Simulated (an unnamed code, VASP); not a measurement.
## Gd: VASP beside the unnamed code

INCAR

```
  PREC = Accurate
  ENCUT = 520
  EDIFF = 1E-8
  ISMEAR = -1
  SIGMA = 0.05
  LREAL = False
  LASPH = True
  NELM = 150
  ALGO = Normal
  ISIF = 2
  LWAVE = False
  LCHARG = False
  ISPIN = 2
  MAGMOM = 7 7
  LORBIT = 11
  LMAXMIX = 6
  GGA = PE
  LEFG = True
  NBANDS = 29
```

KPOINTS

```
regular mesh
0
Gamma
  14 14 8
```

Contents of POSCAR:

```
Gd
1.0
    3.5949754986      0.0000000000      0.0000000000
   -1.7974877493      3.1133401078      0.0000000000
    0.0000000000      0.0000000000      6.0116889583
Gd
2
Direct
    0.3333333333      0.6666666667      0.2500000000
    0.6666666667      0.3333333333      0.7500000000
```

Input for the unnamed code:

```yaml
crystal:
  lattice:
    - [3.5949754986, 0.0, 0.0]
    - [-1.7974877493, 3.1133401078, 0.0]
    - [0.0, 0.0, 6.0116889583]
  atoms:
    - { symbol: Gd, position: [0.3333333333, 0.6666666667, 0.25], spin: 7.0 }
    - { symbol: Gd, position: [0.6666666667, 0.3333333333, 0.75], spin: 7.0 }
magnetization:
  spin_polarized: true
kpoints:
  mp_grid: { grid: [14, 14, 8] }
scf:
  occupations: { method: fermi_dirac, width: 0.05 }
hamiltonian:
  xc: pbe
  pseudopotentials: { kind: paw }
output:
  forces: true
  stress: true
  eigenvalues: true
  efg: { contact_densities: true }
```

Change from the starting cell: z stretched by +3 % at fixed volume, PAW files.

Alike in both runs: task electric field gradients; functional PBE; k mesh 14 × 14 × 8; occupations fermi-dirac, width 0.05 eV; collinear spin.

```csv
,VASP,unnamed code
version,VASP 6.6.1,unnamed code
potentials or method,"VASP PAW PBE potentials, release 64 (Gd)","PAW with the unnamed code's default frozen-core files, scalar-relativistic"
plane-wave cutoff (eV),520,420
valence electrons in the cell,36,36
```

```tsv
	VASP	unnamed code	unnamed code less VASP
pressure (GPa)	0.0	0.0	+0.04
traceless stress, the component that is largest in VASP (GPa)	-1.69	-1.66	+0.030
net moment per atom (μB)	7.68	7.68	-0.004
size of the moment on the site where the two differ most (μB)	7.01	7.38	+0.372
size of Vzz on the site where it differs most (V/Å²)	5.3	6.2	+0.94
```

Site moments also hang on the region over which each program counts them. The functional is the same, so the differences come from potentials, cutoffs and numerics.

Spin-orbit coupling is off throughout.
